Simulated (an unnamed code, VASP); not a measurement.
## One calculation of Pb2Se, two programs

```
Se Pb
1.0
     0.00000    3.73786    3.73786
     3.73786    0.00000    3.73786
     3.73786    3.73786    0.00000
Se Pb
1 2
Direct
  0.00000 0.00000 0.00000
  0.25000 0.25000 0.25000
  0.75000 0.75000 0.75000
```

Alike in both runs: task single point; functional r2SCAN; k mesh 8 × 8 × 8; no spin polarisation.

```csv
,VASP,unnamed code
version,VASP 6.6.1,unnamed code
potentials or method,"VASP PAW PBE potentials, release 64 (Se, Pb_d)",PAW plane waves
plane-wave cutoff (eV),550,500
occupations,"fermi-dirac, width 0.1 eV",fermi-dirac
valence electrons in the cell,34,44
```

```csv
,VASP,unnamed code,unnamed code less VASP
pressure (GPa),-2.1,-2.1,0.00
```

VASP's potentials were made for PBE, not for r2SCAN. VASP's potentials hold 34 valence electrons a cell and the unnamed code's 44, so a difference there can come from the potentials and not from the codes.

Spin-orbit coupling is off throughout.
